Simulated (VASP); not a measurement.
# Pd: single point with PBE

Crystal: Pd.

```
Pd
1.0
     0.00000    1.97172    1.97172
     1.97172    0.00000    1.97172
     1.97172    1.97172    0.00000
Pd
1
Direct
  0.00000 0.00000 0.00000
```

| Item | Value |
| --- | --- |
| Program | VASP 6.6.1 |
| Task | single point |
| Functional | PBE |
| Potentials or basis | VASP PAW PBE potentials, release 64 (Pd) |
| Cutoff | 500 eV |
| k mesh | 17 × 17 × 17 |
| Occupations | fermi-dirac, width 0.05 eV |
| Spin | no spin polarisation |
| Dipole correction | no |
| Further INCAR settings | ALGO = Normal; EDIFF = 1e-06; NBANDS = 11 |

| Item | Value |
| --- | --- |
| Pressure | -0.2 GPa |
| Band gap on the k mesh | zero (bands 5 and 6 overlap by 1.45 eV) |

Levels at points of the mesh, in eV from the Fermi level:
```
           k point  band 1  band 2  band 3  band 4  band 5  band 6  band 7  band 8  band 9  band 10
(0.00, 0.00, 0.00)   -6.83   -2.66   -2.66   -2.66   -1.15   -1.15   17.18   21.74   21.74    21.74
```

It took 16 s on 1 thread of Intel(R) Xeon(R) Processor (Emerald Rapids), on a shared host, peak memory 0.14 GiB.
